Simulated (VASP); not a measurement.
# NbAs (I4_1md) in VASP: further runs

NbAs is run at these levels: LDA; tasks: single point.

Everything below comes from runs of VASP 6.6.1. Logs are shortened: lines on timing, memory, paths and dates and some standing lists are left out, and cuts for length are marked.

## 1. The cell of the first run

The structure is tetragonal, space group I4_1md (No. 109). Conventional cell: a = 3.452 Å, b = 3.452 Å, c = 11.680 Å, α = 90.00°, β = 90.00°, γ = 90.00°. Nb (site symmetry 2mm) has 6 As at 2.60 to 2.63 Å and 8 Nb at 3.39 to 3.45 Å within 3.5 Å. As (site symmetry 2mm) has 6 Nb at 2.60 to 2.63 Å and 8 As at 3.39 to 3.45 Å within 3.5 Å.

## 2. Single point, LDA

Contents of INCAR:

```
ALGO = Normal
EDIFF = 1E-6
ENCUT = 500
GGA_COMPAT = F
ISIF = 2
ISMEAR = 0
LASPH = T
LCHARG = T
LELF = T
LREAL = F
LVHAR = T
LWAVE = F
NBANDS = 26
NELM = 120
PREC = Accurate
SIGMA = 0.1
```

Contents of KPOINTS:

```
k-points
0
Gamma
  8 8 8
```

Contents of POSCAR:

```
NbAs
1.0
   -1.7258500000      1.7258500000      5.8400000000
    1.7258500000     -1.7258500000      5.8400000000
    1.7258500000      1.7258500000     -5.8400000000
Nb As
2 2
Direct
    0.0000000000      0.0000000000      0.0000000000
    0.7500000000      0.2500000000      0.5000000000
    0.4160000000      0.4160000000      0.0000000000
    0.1660000000      0.6660000000      0.5000000000
```

Potentials or basis: VASP PAW LDA potentials, release 64 (Nb_sv, As).

The run is started by

```sh
> cat potpaw_LDA.64/Nb_sv/POTCAR potpaw_LDA.64/As/POTCAR > POTCAR
> mpirun -np 1 vasp_std > vasp.out
```

OUTCAR:

```text
EDIFF = 1E-6
   ENCUT = 500
   ISIF = 2
   ISMEAR = 0
   LASPH = T
   LREAL = F
   NELM = 120
   PREC = Accurate

 ion  position               nearest neighbor table
   1  0.000  0.000  0.000-   4 2.60   4 2.60   3 2.63   3 2.63   3 2.63   3 2.63
   2  0.750  0.250  0.500-   3 2.60   3 2.60   4 2.63   4 2.63   4 2.63   4 2.63
   3  0.416  0.416  0.000-   2 2.60   2 2.60   1 2.63   1 2.63   1 2.63   1 2.63
   4  0.166  0.666  0.500-   1 2.60   1 2.60   2 2.63   2 2.63   2 2.63   2 2.63

  LATTYP: Found a body centered tetragonal cell.
 ALAT       =     3.4517000000
 C/A-ratio  =     3.3838398470

  Lattice vectors:

 A1 = (  -1.7258500000,   1.7258500000,   5.8400000000)
 A2 = (   1.7258500000,  -1.7258500000,   5.8400000000)
 A3 = (   1.7258500000,   1.7258500000,  -5.8400000000)

Analysis of symmetry for initial positions (statically):
=====================================================================
 Subroutine PRICEL returns:
 Original cell was already a primitive cell.

 Routine SETGRP: Setting up the symmetry group for a
 body centered tetragonal supercell.

 Subroutine GETGRP returns: Found  8 space group operations
 (whereof  4 operations were pure point group operations)
 out of a pool of 16 trial point group operations.

The static configuration has the point symmetry C_2v.
 The point group associated with its full space group is C_4v.

Analysis of symmetry for dynamics (positions and initial velocities):
=====================================================================
 Subroutine PRICEL returns:
 Original cell was already a primitive cell.

 Routine SETGRP: Setting up the symmetry group for a
 body centered tetragonal supercell.

 Subroutine GETGRP returns: Found  8 space group operations
 (whereof  4 operations were pure point group operations)
 out of a pool of 16 trial point group operations.

The dynamic configuration has the point symmetry C_2v.
 The point group associated with its full space group is C_4v.

 Subroutine INISYM returns: Found  8 space group operations
 (whereof  4 operations are pure point group operations),
 and found     1 'primitive' translations

----------------------------------------------------------------------------------------

                                     Primitive cell

  volume of cell :      69.5791

  direct lattice vectors                    reciprocal lattice vectors
    -1.725850000  1.725850000  5.840000000     0.000000000  0.289712316  0.085616438
     1.725850000 -1.725850000  5.840000000     0.289712316  0.000000000  0.085616438
     1.725850000  1.725850000 -5.840000000     0.289712316  0.289712316  0.000000000

  length of vectors
     6.329511549  6.329511549  6.329511549     0.302098329  0.302098329  0.409715086

  position of ions in fractional coordinates (direct lattice)
     0.000000000  0.000000000  0.000000000
     0.750000000  0.250000000  0.500000000
     0.416000000  0.416000000  0.000000000
     0.166000000  0.666000000  0.500000000

  ion indices of the primitive-cell ions
   primitive index   ion index
                 1           1
                 2           2
                 3           3
                 4           4

----------------------------------------------------------------------------------------

 KPOINTS: k-points

Automatic generation of k-mesh.
 Grid dimensions read from file:
 generate k-points for:    8    8    8

 Generating k-lattice:

  Cartesian coordinates                     Fractional coordinates (reciprocal lattice)
     0.000000000  0.036214039  0.010702055     0.125000000 -0.000000000  0.000000000
     0.036214039  0.000000000  0.010702055    -0.000000000  0.125000000  0.000000000
     0.036214039  0.036214039  0.000000000     0.000000000  0.000000000  0.125000000

  Length of vectors
     0.037762291  0.037762291  0.051214386

  Shift w.r.t. Gamma in fractional coordinates (k-lattice)
     0.000000000  0.000000000  0.000000000

 Subroutine IBZKPT returns following result:
 ===========================================

 Found     59 irreducible k-points:

 Following reciprocal coordinates:
            Coordinates               Weight
  0.000000  0.000000  0.000000      1.000000
  0.125000 -0.000000  0.000000      8.000000
  0.250000 -0.000000  0.000000      8.000000
  0.375000 -0.000000  0.000000      8.000000
  0.500000 -0.000000  0.000000      4.000000
  0.125000  0.125000  0.000000      8.000000
[... 16 lines left out ...]
  0.250000  0.125000  0.125000     16.000000
  0.375000  0.125000  0.125000      8.000000
 [... further k-points ...]
   k-points           NKPTS =     59   k-points in BZ     NKDIM =     59   number of bands    NBANDS=     26
   number of dos      NEDOS =    301   number of ions     NIONS =      4
   total plane-waves  NPLWV = 110592
   dimension x,y,z NGX =    48 NGY =   48 NGZ =   48
   dimension x,y,z NGXF=    96 NGYF=   96 NGZF=   96
   ions per type =               2   2
   NGX,Y,Z   is equivalent  to a cutoff of  12.61, 12.61, 12.61 a.u.
   NGXF,Y,Z  is equivalent  to a cutoff of  25.21, 25.21, 25.21 a.u.
 SYSTEM =  unknown system
   PREC   = accura    normal or accurate (medium, high low for compatibility)
   ISTART =      0    job   : 0-new  1-cont  2-samecut
   ICHARG =      2    charge: 1-file 2-atom 10-const
   ISPIN  =      1    spin polarized calculation?
   LNONCOLLINEAR =      F non collinear calculations
   LSORBIT =      F    spin-orbit coupling
   LASPH  =      T    aspherical Exc in radial PAW
   ENCUT  =  500.0 eV  36.75 Ry    6.06 a.u.  11.54 11.54 11.54*2*pi/ulx,y,z
   NELM   =    120;   NELMIN=  2; NELMDL= -5     # of ELM steps
   EDIFF  = 0.1E-05   stopping-criterion for ELM
   LREAL  =      F    real-space projection
   EDIFFG = 0.1E-04   stopping-criterion for IOM
   NSW    =      0    number of steps for IOM
   IBRION =     -1    ionic relax: 0-MD 1-quasi-New 2-CG
   NFREE  =      0    steps in history (QN), initial steepest desc. (CG)
   ISIF   =      2    stress and relaxation
   ISYM   =      2    0-nonsym 1-usesym 2-fastsym
   POTIM  = 0.5000    time-step for ionic-motion
   TEBEG  =    0.0;   TEEND  =   0.0 temperature during run
   PSTRESS=    0.0 pullay stress
   NELECT =      36.0000    total number of electrons
   NUPDOWN=      -1.0000    fix difference up-down
   EMIN   =  10.00;   EMAX   =-10.00  energy-range for DOS
   EFERMI =   0.00;   METHOD = LEGACY
   ISMEAR =     0;   SIGMA  =   0.10  broadening in eV -4-tet -1-fermi 0-gaus
   EFERMI_NEDOS =   21; number of points for ismear=-14 and -15
   IALGO  =     38    algorithm
   IMIX   =      4    mixing-type and parameters
     AMIX     =   0.40;   BMIX     =  1.00
     AMIX_MAG =   1.60;   BMIX_MAG =  1.00
  volume/ion in A,a.u.               =      17.39       117.39
  Fermi-wavevector in a.u.,A,eV,Ry     =   1.314264  2.483599 23.501213  1.727290
  Thomas-Fermi vector in A             =   2.444529
   LORBIT       =      0    0 simple, 1 ext, 2 COOP (PROOUT), +10 PAW based schemes
   GGA     = CA    functional components
   LHFCALC =     F    Hartree Fock is set to
   AEXX    =    0.0000 exact exchange contribution
   IVDW    =     0    specifies the selected vdW correction
   LEPSILON=     F    determine dielectric tensor
   LRPA    =     F    only Hartree local field effects (RPA)
 non-spin polarized calculation
 Gauss-broadening in eV      SIGMA  =   0.10
  energy-cutoff  :      500.00
  volume of cell :       69.58
 maximum number of plane-waves:      1787
 NGX is ok and might be reduce to    48

 number of electron      35.9999999 magnetization

 Free energy of the ion-electron system (eV)
  ---------------------------------------------------
  ext. energy  EPLUGINS =         0.00000000
  ---------------------------------------------------
  free energy    TOTEN  =       -36.32498602 eV

  energy without entropy =      -36.31924798  energy(sigma->0) =      -36.32211700

 E-fermi :   9.5694     XC(G=0): -12.0173

 val. band max:        9.5464038571   @ k =  -0.1250   0.3750   0.1250
 cond. band min:       9.5769119237   @ k =  -0.2500   0.5000   0.2500
 fundamental gap:      0.0305080666
 Fermi energy:         9.5693749762

 k-point     1 :       0.0000    0.0000    0.0000
  band No.  band energies     occupation
      1     -45.2431      2.00000
      2     -45.2137      2.00000
      3     -21.6307      2.00000
      4     -21.5230      2.00000
      5     -21.5230      2.00000
      6     -21.3591      2.00000
[... 18 lines left out ...]
     25      13.5245      0.00000
     26      13.5289      0.00000

 k-point     2 :       0.1250   -0.0000    0.0000
  band No.  band energies     occupation
      1     -45.2404      2.00000
      2     -45.2128      2.00000
      3     -21.6210      2.00000
      4     -21.5524      2.00000
      5     -21.5202      2.00000
      6     -21.3890      2.00000
[... 18 lines left out ...]
     25      13.7031      0.00000
     26      14.1191      0.00000

 k-point     3 :       0.2500   -0.0000    0.0000
  band No.  band energies     occupation
      1     -45.2338      2.00000
      2     -45.2108      2.00000
      3     -21.6458      2.00000
      4     -21.5733      2.00000
      5     -21.5134      2.00000
      6     -21.4544      2.00000
[... 18 lines left out ...]
     25      13.9848      0.00000
     26      15.1788      0.00000

 k-point     4 :       0.3750   -0.0000    0.0000
  band No.  band energies     occupation
      1     -45.2267      2.00000
      2     -45.2093      2.00000
      3     -21.7178      2.00000
      4     -21.5594      2.00000
      5     -21.5064      2.00000
      6     -21.4970      2.00000
[... 18 lines left out ...]
     25      14.0168      0.00000
     26      15.7049      0.00000

 k-point     5 :       0.5000   -0.0000    0.0000
  band No.  band energies     occupation
      1     -45.2234      2.00000
      2     -45.2090      2.00000
      3     -21.7487      2.00000
      4     -21.5716      2.00000
      5     -21.5035      2.00000
      6     -21.4907      2.00000
[... 18 lines left out ...]
     25      14.3621      0.00000
     26      15.6563      0.00000

 k-point     6 :       0.1250    0.1250    0.0000
  band No.  band energies     occupation
      1     -45.2373      2.00000
      2     -45.2123      2.00000
      3     -21.6074      2.00000
      4     -21.5555      2.00000
      5     -21.5431      2.00000
      6     -21.3893      2.00000
[... 427 lines left out ...]
 k-point    21 :       0.5000    0.5000    0.0000
  band No.  band energies     occupation
      1     -45.2042      2.00000
      2     -45.2042      2.00000
      3     -21.7101      2.00000
      4     -21.7101      2.00000
      5     -21.5255      2.00000
      6     -21.5255      2.00000
[... 18 lines left out ...]
     25      14.9476      0.00000
     26      14.9802      0.00000

 k-point    22 :       0.1250    0.1250    0.1250
  band No.  band energies     occupation
      1     -45.2257      2.00000
      2     -45.2067      2.00000
      3     -21.6304      2.00000
      4     -21.6258      2.00000
      5     -21.5361      2.00000
      6     -21.4511      2.00000
[... 18 lines left out ...]
     25      13.7620      0.00000
     26      15.0461      0.00000

 k-point    23 :       0.2500    0.1250    0.1250
  band No.  band energies     occupation
      1     -45.2187      2.00000
      2     -45.2053      2.00000
      3     -21.6996      2.00000
      4     -21.6172      2.00000
      5     -21.5288      2.00000
      6     -21.4808      2.00000
[... 18 lines left out ...]
     25      14.0716      0.00000
     26      15.2504      0.00000

 k-point    24 :       0.3750    0.1250    0.1250
  band No.  band energies     occupation
      1     -45.2153      2.00000
      2     -45.2051      2.00000
      3     -21.7294      2.00000
      4     -21.6131      2.00000
      5     -21.5456      2.00000
      6     -21.4712      2.00000
[... 18 lines left out ...]
     25      14.0240      0.00000
     26      15.4038      0.00000

 [... further k-points ...]

------------------------ aborting loop because EDIFF is reached ----------------------------------------

  FORCE on cell =-STRESS in cart. coord.  units (eV):
  Direction    XX          YY          ZZ          XY          YZ          ZX
  --------------------------------------------------------------------------------------
  -------------------------------------------------------------------------------------
  Total       -2.4936807     -2.4936807     -1.7850970      0.0000000      0.0000000      0.0000000
  in kB      -57.4212293    -57.4212293    -41.1048891      0.0000000      0.0000000      0.0000000
  external PRESSURE =     -51.9824492 kB  Pullay stress =       0.0000000 kB

 VOLUME and BASIS-vectors are now :
 -----------------------------------------------------------------------------
  energy-cutoff  :      500.00
  volume of cell :       69.58
      direct lattice vectors                 reciprocal lattice vectors
    -1.725850000  1.725850000  5.840000000     0.000000000  0.289712316  0.085616438
     1.725850000 -1.725850000  5.840000000     0.289712316  0.000000000  0.085616438
     1.725850000  1.725850000 -5.840000000     0.289712316  0.289712316  0.000000000

 POSITION                                       TOTAL-FORCE (eV/Angst)
 -----------------------------------------------------------------------------------
      0.00000      0.00000      0.00000        -0.000000     -0.000000     -0.278237
      0.00000      1.72585      2.92000         0.000000      0.000000     -0.278237
      0.00000      0.00000      4.85888        -0.000000      0.000000      0.278237
      1.72585      0.00000      1.93888         0.000000     -0.000000      0.278237
 -----------------------------------------------------------------------------------
    total drift:                               -0.000000     -0.000000      0.000390

  FREE ENERGIE OF THE ION-ELECTRON SYSTEM (eV)
  ---------------------------------------------------
  free  energy   TOTEN  =       -36.3249860151 eV

  energy  without entropy=      -36.3192479833  energy(sigma->0) =      -36.32211700
```

It took 8.4 min on 1 thread of Oxide Virtual Turin-like, shared host; peak memory 0.27 GiB.

What came out:

- Free energy: -36.3250 eV
- Pressure: -5.2 GPa
- Largest force: 0.278 eV/Å
- Band gap on the k mesh: zero (bands 18 and 19 overlap by 0.03 eV)

Forces on the atoms (eV/Å):
```
Nb   0.000  0.000 -0.278
Nb   0.000  0.000 -0.278
As   0.000  0.000  0.278
As   0.000  0.000  0.278
```

Caveat: the cell stands under tension.

## 3. Single point, LDA

This run uses another cell than the first one, of 16.63 Å³/atom.

Contents of INCAR:

```
  PREC = Accurate
  ENCUT = 500
  EDIFF = 1E-6
  ISMEAR = 0
  SIGMA = 0.1
  LREAL = F
  LASPH = T
  NELM = 120
  ALGO = Normal
  ISIF = 2
  LWAVE = F
  LCHARG = F
  NBANDS = 26
  GGA_COMPAT = F
```

Contents of KPOINTS:

```
Automatic mesh
0
Gamma
  18 18 18
```

Contents of POSCAR:

```
NbAs
1.0
   -1.7032321542      1.7032321542      5.7317008627
    1.7032321542     -1.7032321542      5.7317008627
    1.7032321542      1.7032321542     -5.7317008627
Nb As
2 2
Direct
   -0.0013422490     -0.0013422490      0.0000000000
    0.7486577510      0.2486577510      0.5000000000
    0.4173422490      0.4173422490      0.0000000000
    0.1673422490      0.6673422490      0.5000000000
```

Potentials or basis: VASP PAW LDA potentials, release 64 (Nb_sv, As).

The run is started by

```sh
> cat potpaw_LDA.64/Nb_sv/POTCAR potpaw_LDA.64/As/POTCAR > POTCAR
> mpirun -np 1 vasp_std > vasp.out
```

Wall time 49 min (1 thread of Oxide Virtual Turin-like, shared host); peak memory 0.75 GiB.

Results (log left out):

- Free energy: -36.3736 eV
- Pressure: 2.7 GPa
- Largest force: 0.003 eV/Å
- Band gap on the k mesh: zero (bands 18 and 19 overlap by 0.03 eV)

Forces on the atoms (eV/Å):
```
Nb   0.000  0.000 -0.003
Nb   0.000  0.000 -0.003
As   0.000  0.000  0.003
As   0.000  0.000  0.003
```

Stress tensor (GPa, compression positive):
```
2.73 0.00 0.00
0.00 2.73 0.00
0.00 0.00 2.58
```

Levels at points of the mesh, in eV from the Fermi level:
| k point | band 15 | band 16 | band 17 | band 18 | band 19 | band 20 | band 21 | band 22 |
| --- | --- | --- | --- | --- | --- | --- | --- | --- |
| (0.00, 0.00, 0.00) | -2.17 | -1.78 | -1.41 | -1.41 | 0.72 | 1.34 | 2.61 | 3.15 |
| (0.50, 0.00, 0.00) | -2.37 | -1.81 | -1.47 | -0.03 | 0.04 | 1.26 | 2.25 | 2.43 |
| (0.50, 0.50, 0.00) | -2.84 | -2.84 | -0.61 | -0.61 | 2.55 | 2.55 | 2.86 | 2.86 |
| (0.50, 0.50, 0.50) | -2.68 | -2.68 | -0.50 | -0.50 | 1.01 | 1.01 | 2.07 | 2.07 |

The gap in the log of VASP goes by the Fermi energy; the results here count the filled bands.